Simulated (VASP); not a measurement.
# SnGe2 (P6/mmm) in VASP: relaxation of cell and atoms with PBE

Aim: the relaxation of cell and atoms of SnGe2 with PBE.

All numbers are computed with VASP 6.6.1; they aren't measurements. Logs are shortened: lines on timing, memory, paths and dates and some standing lists are left out, and cuts for length are marked.

### Step 1. The cell of the first run

It takes space group P6/mmm (No. 191, hexagonal). The conventional cell has a = 4.474 Å, b = 4.474 Å, c = 4.016 Å, α = 90.00°, β = 90.00°, γ = 120.00°. Within 3.4 Å of Sn (site symmetry 6/mmm) lie 6 Ge at 2.58 Å. Ge (site symmetry -6m2) has 3 Ge at 2.58 Å and 3 Sn at 2.58 Å within 3.4 Å.

The cell was generated, and may not be a known phase.

### Step 2. Relaxation of cell and atoms, PBE

File INCAR:

```
SYSTEM = SnGe2
PREC     = Accurate       ! precision mode
ENCUT    = 500            ! plane-wave cutoff, eV
EDIFF    = 1E-7           ! SCF threshold, eV
ISMEAR   = 0              ! smearing method
SIGMA    = 0.2            ! smearing width, eV
LREAL    = .False.        ! projectors in reciprocal space
LASPH    = .True.         ! aspherical terms in the spheres
NELM     = 120            ! most SCF steps
ALGO     = Normal         ! electronic algorithm
ISIF     = 3              ! what is computed and relaxed
LWAVE    = .False.        ! write WAVECAR
LCHARG   = .False.        ! write CHGCAR
GGA      = PE             ! functional
IBRION   = 2              ! ionic algorithm
NSW      = 36             ! ionic steps
EDIFFG   = -0.08          ! ionic threshold
GGA_COMPAT= .False.      
NELMIN   = 4
```

File KPOINTS:

```
Automatic mesh
0
Gamma
  5 5 5
  0 0 0
```

File POSCAR:

```
SnGe2
1.0
    4.4739622900      0.0000000000      0.0000000000
   -2.2369811500      3.8745650000      0.0000000000
    0.0000000000      0.0000000000      4.0161600200
Sn Ge
1 2
Direct
    0.0000000000      0.0000000000      0.5000000000
    0.3333333300      0.6666666700      0.5000000000
    0.6666666700      0.3333333300      0.5000000000
```

Potentials or basis: VASP PAW PBE potentials, release 64 (Sn_d, Ge_d).

Launch:

```console
$ cat potpaw_PBE.64/Sn_d/POTCAR potpaw_PBE.64/Ge_d/POTCAR > POTCAR
$ mpirun -np 1 vasp_std > vasp.out
```

OUTCAR:

```text
SYSTEM = SnGe2
   PREC = Accurate
   ENCUT = 500
   EDIFF = 1E-7
   ISMEAR = 0
   LREAL = .False.
   LASPH = .True.
   NELM = 120
   ISIF = 3
   GGA = PE
   IBRION = 2
   NSW = 36
   EDIFFG = -0.08
   NELMIN = 4

 ion  position               nearest neighbor table
   1  0.000  0.000  0.500-   2 2.58   3 2.58   3 2.58   2 2.58   3 2.58   2 2.58
   2  0.333  0.667  0.500-   3 2.58   3 2.58   1 2.58   1 2.58   1 2.58   3 2.58
   3  0.667  0.333  0.500-   2 2.58   2 2.58   1 2.58   1 2.58   1 2.58   2 2.58

  LATTYP: Found a hexagonal cell.
 ALAT       =     4.4739622900
 C/A-ratio  =     0.8976740884

  Lattice vectors:

 A1 = (   4.4739622900,   0.0000000000,   0.0000000000)
 A2 = (  -2.2369811500,   3.8745650000,   0.0000000000)
 A3 = (   0.0000000000,   0.0000000000,   4.0161600200)

Analysis of symmetry for initial positions (statically):
=====================================================================
 Subroutine PRICEL returns:
 Original cell was already a primitive cell.

 Routine SETGRP: Setting up the symmetry group for a
 hexagonal supercell.

 Subroutine GETGRP returns: Found 24 space group operations
 (whereof 24 operations were pure point group operations)
 out of a pool of 24 trial point group operations.

The static configuration has the point symmetry D_6h.

Analysis of symmetry for dynamics (positions and initial velocities):
=====================================================================
 Subroutine PRICEL returns:
 Original cell was already a primitive cell.

 Routine SETGRP: Setting up the symmetry group for a
 hexagonal supercell.

 Subroutine GETGRP returns: Found 24 space group operations
 (whereof 24 operations were pure point group operations)
 out of a pool of 24 trial point group operations.

The dynamic configuration has the point symmetry D_6h.

 Subroutine INISYM returns: Found 24 space group operations
 (whereof 24 operations are pure point group operations),
 and found     1 'primitive' translations

----------------------------------------------------------------------------------------

                                     Primitive cell

  volume of cell :      69.6188

  direct lattice vectors                    reciprocal lattice vectors
     4.473962290  0.000000000  0.000000000     0.223515518  0.129046745  0.000000000
    -2.236981150  3.874565000  0.000000000     0.000000000  0.258093489  0.000000000
     0.000000000  0.000000000  4.016160020     0.000000000  0.000000000  0.248994063

  length of vectors
     4.473962290  4.473962294  4.016160020     0.258093489  0.258093489  0.248994063

  position of ions in fractional coordinates (direct lattice)
     0.000000000  0.000000000  0.500000000
     0.333333330  0.666666670  0.500000000
     0.666666670  0.333333330  0.500000000

  ion indices of the primitive-cell ions
   primitive index   ion index
                 1           1
                 2           2
                 3           3

----------------------------------------------------------------------------------------

 KPOINTS: Automatic mesh

Automatic generation of k-mesh.
 Grid dimensions read from file:
 generate k-points for:    5    5    5

 Generating k-lattice:

  Cartesian coordinates                     Fractional coordinates (reciprocal lattice)
     0.044703104  0.025809349  0.000000000     0.200000000  0.000000000  0.000000000
     0.000000000  0.051618698  0.000000000     0.000000000  0.200000000  0.000000000
     0.000000000  0.000000000  0.049798813     0.000000000  0.000000000  0.200000000

  Length of vectors
     0.051618698  0.051618698  0.049798813

  Shift w.r.t. Gamma in fractional coordinates (k-lattice)
     0.000000000  0.000000000  0.000000000

 Subroutine IBZKPT returns following result:
 ===========================================

 Found     15 irreducible k-points:

 Following reciprocal coordinates:
            Coordinates               Weight
  0.000000  0.000000  0.000000      1.000000
  0.200000  0.000000  0.000000      6.000000
  0.400000  0.000000  0.000000      6.000000
  0.200000  0.200000  0.000000      6.000000
  0.400000  0.200000  0.000000      6.000000
  0.000000  0.000000  0.200000      2.000000
  0.200000  0.000000  0.200000     12.000000
  0.400000  0.000000  0.200000     12.000000
  0.200000  0.200000  0.200000     12.000000
  0.400000  0.200000  0.200000     12.000000
  0.000000  0.000000  0.400000      2.000000
  0.200000  0.000000  0.400000     12.000000
  0.400000  0.000000  0.400000     12.000000
  0.200000  0.200000  0.400000     12.000000
  0.400000  0.200000  0.400000     12.000000
   k-points           NKPTS =     15   k-points in BZ     NKDIM =     15   number of bands    NBANDS=     25
   number of dos      NEDOS =    301   number of ions     NIONS =      3
   total plane-waves  NPLWV =  38880
   dimension x,y,z NGX =    36 NGY =   36 NGZ =   30
   dimension x,y,z NGXF=    72 NGYF=   72 NGZF=   60
   ions per type =               1   2
   NGX,Y,Z   is equivalent  to a cutoff of  13.38, 13.38, 12.42 a.u.
   NGXF,Y,Z  is equivalent  to a cutoff of  26.75, 26.75, 24.84 a.u.
 SYSTEM =  SnGe2
   PREC   = accura    normal or accurate (medium, high low for compatibility)
   ISTART =      0    job   : 0-new  1-cont  2-samecut
   ICHARG =      2    charge: 1-file 2-atom 10-const
   ISPIN  =      1    spin polarized calculation?
   LNONCOLLINEAR =      F non collinear calculations
   LSORBIT =      F    spin-orbit coupling
   LASPH  =      T    aspherical Exc in radial PAW
   ENCUT  =  500.0 eV  36.75 Ry    6.06 a.u.   8.16  8.16  7.32*2*pi/ulx,y,z
   NELM   =    120;   NELMIN=  4; NELMDL= -5     # of ELM steps
   EDIFF  = 0.1E-06   stopping-criterion for ELM
   LREAL  =      F    real-space projection
   EDIFFG = -.8E-01   stopping-criterion for IOM
   NSW    =     36    number of steps for IOM
   IBRION =      2    ionic relax: 0-MD 1-quasi-New 2-CG
   NFREE  =      1    steps in history (QN), initial steepest desc. (CG)
   ISIF   =      3    stress and relaxation
   ISYM   =      2    0-nonsym 1-usesym 2-fastsym
   POTIM  = 0.5000    time-step for ionic-motion
   TEBEG  =    0.0;   TEEND  =   0.0 temperature during run
   PSTRESS=    0.0 pullay stress
   NELECT =      42.0000    total number of electrons
   NUPDOWN=      -1.0000    fix difference up-down
   EMIN   =  10.00;   EMAX   =-10.00  energy-range for DOS
   EFERMI =   0.00;   METHOD = LEGACY
   ISMEAR =     0;   SIGMA  =   0.20  broadening in eV -4-tet -1-fermi 0-gaus
   EFERMI_NEDOS =   21; number of points for ismear=-14 and -15
   IALGO  =     38    algorithm
   IMIX   =      4    mixing-type and parameters
     AMIX     =   0.40;   BMIX     =  1.00
     AMIX_MAG =   1.60;   BMIX_MAG =  1.00
  volume/ion in A,a.u.               =      23.21       156.60
  Fermi-wavevector in a.u.,A,eV,Ry     =   1.383298  2.614055 26.034940  1.913514
  Thomas-Fermi vector in A             =   2.507909
   LORBIT       =      0    0 simple, 1 ext, 2 COOP (PROOUT), +10 PAW based schemes
   GGA     = PE    functional components
   LHFCALC =     F    Hartree Fock is set to
   AEXX    =    0.0000 exact exchange contribution
   IVDW    =     0    specifies the selected vdW correction
   LEPSILON=     F    determine dielectric tensor
   LRPA    =     F    only Hartree local field effects (RPA)
 conjugate gradient relaxation of ions
 non-spin polarized calculation
 Gauss-broadening in eV      SIGMA  =   0.20
  energy-cutoff  :      500.00
  volume of cell :       69.62
 maximum number of plane-waves:      1784
 NGX is ok and might be reduce to    36

--------------------------------------- Ionic step        1  -------------------------------------------

 number of electron      41.9999991 magnetization

 Free energy of the ion-electron system (eV)
  ---------------------------------------------------
  ext. energy  EPLUGINS =         0.00000000
  ---------------------------------------------------
  free energy    TOTEN  =        -9.38924970 eV

  energy without entropy =       -9.35313774  energy(sigma->0) =       -9.37119372

------------------------ aborting loop because EDIFF is reached ----------------------------------------

  FORCE on cell =-STRESS in cart. coord.  units (eV):
  Direction    XX          YY          ZZ          XY          YZ          ZX
  --------------------------------------------------------------------------------------
  -------------------------------------------------------------------------------------
  Total       17.3864153     17.3864153     -0.7292171     -0.0000000      0.0000000      0.0000000
  in kB      400.1237704    400.1237706    -16.7819018     -0.0000005      0.0000000      0.0000000
  external PRESSURE =     261.1552131 kB  Pullay stress =       0.0000000 kB
[... 92 lines left out ...]
  FREE ENERGIE OF THE ION-ELECTRON SYSTEM (eV)
  ---------------------------------------------------
  free  energy   TOTEN  =       -11.0815963957 eV

  energy  without entropy=      -11.0269856708  energy(sigma->0) =      -11.05429103

 E-fermi :   4.6797     XC(G=0):  -9.4553

 val. band max:        4.6760635030   @ k =   0.4000   0.2000   0.2000
 cond. band min:       4.7040887006   @ k =   0.2000   0.2000   0.4000
 fundamental gap:      0.0280251976
 Fermi energy:         4.6796772103

 k-point     1 :       0.0000    0.0000    0.0000
  band No.  band energies     occupation
      1     -20.2377      2.00000
      2     -20.2365      2.00000
      3     -20.2365      2.00000
      4     -20.2128      2.00000
      5     -20.2128      2.00000
      6     -20.2037      2.00000
[... 409 lines left out ...]
     24       6.0465      0.00000
     25       9.8350      0.00000

 E-fermi :   5.5935     XC(G=0):  -9.9293

 val. band max:        5.2771602677   @ k =   0.2000   0.0000   0.2000
 cond. band min:       5.6683855177   @ k =   0.4000   0.2000   0.2000
 fundamental gap:      0.3912252500
 Fermi energy:         5.5934606072

 k-point     1 :       0.0000    0.0000    0.0000
  band No.  band energies     occupation
      1     -19.4332      2.00000
      2     -19.4255      2.00000
      3     -19.4255      2.00000
      4     -19.4022      2.00000
      5     -19.4022      2.00000
      6     -19.3935      2.00000
[... 409 lines left out ...]
     24       7.0046      0.00000
     25      10.7104      0.00000

[... ionic steps 4 to 13 ...]

--------------------------------------- Ionic step       14  -------------------------------------------

 number of electron      41.9999991 magnetization

------------------------ aborting loop because EDIFF is reached ----------------------------------------

  FORCE on cell =-STRESS in cart. coord.  units (eV):
  Direction    XX          YY          ZZ          XY          YZ          ZX
  --------------------------------------------------------------------------------------
  -------------------------------------------------------------------------------------
  Total        1.9796086      1.9796086      1.2010075     -0.0000000     -0.0000000      0.0000000
  in kB       49.5937474     49.5937474     30.0880004     -0.0000001     -0.0000000      0.0000000
  external PRESSURE =      43.0918317 kB  Pullay stress =       0.0000000 kB
[... 59 lines left out ...]
  energy  without entropy=      -12.0211158918  energy(sigma->0) =      -12.04502805

--------------------------------------- Ionic step       16  -------------------------------------------

 number of electron      41.9999986 magnetization

 Free energy of the ion-electron system (eV)
  ---------------------------------------------------
  ext. energy  EPLUGINS =         0.00000000
  ---------------------------------------------------
  free energy    TOTEN  =       -12.07426794 eV

  energy without entropy =      -12.02518865  energy(sigma->0) =      -12.04972829

 E-fermi :   6.4759     XC(G=0): -10.6345

 val. band max:        6.4634475951   @ k =   0.2000   0.0000   0.4000
 cond. band min:       6.6299741188   @ k =   0.4000   0.2000   0.2000
 fundamental gap:      0.1665265237
 Fermi energy:         6.4758971042

 k-point     1 :       0.0000    0.0000    0.0000
  band No.  band energies     occupation
      1     -17.9526      2.00000
      2     -17.9219      2.00000
      3     -17.9094      2.00000
      4     -17.9094      2.00000
      5     -17.8869      2.00000
      6     -17.8869      2.00000
[... 439 lines left out ...]
  FREE ENERGIE OF THE ION-ELECTRON SYSTEM (eV)
  ---------------------------------------------------
  free  energy   TOTEN  =       -12.0742679365 eV

  energy  without entropy=      -12.0251886503  energy(sigma->0) =      -12.04972829

 reached required accuracy - stopping structural energy minimisation
```

Wall time 5.1 min (1 thread of Intel Xeon (Emerald Rapids), shared host); peak memory 0.21 GiB.

What came out:

| Item | Value |
| --- | --- |
| Free energy | -12.0743 eV |
| Relaxed volume | 22.64 Å³/atom |
| Relaxed cell | a = 5.263 Å, b = 5.263 Å, c = 2.832 Å, α = 90.00°, β = 90.00°, γ = 120.00° |
| Space group after relaxing (to 0.1 Å) | P6/mmm (No. 191) |
| Energy gained by relaxing | 895.0 meV/atom |
| Ionic steps | 16 |
| Pressure after relaxing | 0.1 GPa |
| Band gap on the k mesh | zero (bands 21 and 22 overlap by 4.65 eV) |

The path:
```tsv
step	energy change (eV)	largest force (eV/Å)	pressure (GPa)	volume (Å³)
1	0.0000	0.0000	26.12	69.62
2	-0.7304	0.0000	-7.70	112.65
3	-1.6923	0.0000	-2.22	88.37
4	-1.6970	0.0000	-1.69	87.58
5	-1.6979	0.0000	-1.27	87.03
6	-1.7629	0.0000	-1.43	84.70
7	-2.0668	0.0000	-1.46	77.65
8	-2.5423	0.0000	5.83	63.26
9	-2.1405	0.0000	14.38	57.26
10	-2.5471	0.0000	6.34	62.70
11	-2.5650	0.0000	6.45	62.45
12	-2.5712	0.0000	6.68	62.17
13	-2.5890	0.0000	6.05	62.61
14	-2.6327	0.0000	4.31	63.95
15	-2.6797	0.0000	1.26	66.69
16	-2.6850	0.0000	0.12	67.93
```

Final structure:
```xyz
3
Lattice="5.2631 0.0000 0.0000 -2.6315 4.5580 0.0000 0.0000 0.0000 2.8317" Properties=species:S:1:pos:R:3 pbc="T T T"
Sn    0.0000    0.0000    1.4158
Ge    0.0000    3.0386    1.4158
Ge    2.6315    1.5193    1.4158
```

Levels at points of the mesh, in eV from the Fermi level:
```tsv
k point	band 19	band 20	band 21	band 22	band 23	band 24	band 25
(0.00, 0.00, 0.00)	-2.84	-2.84	-2.73	-2.73	6.16	7.46	9.46
```

Caveat: a cell axis changed by over 15 % at a fixed basis, so the end point is rough; spin-orbit coupling is left out, which moves the levels of the heavy elements.

The gap in the log of VASP goes by the Fermi energy; the results here count the filled bands.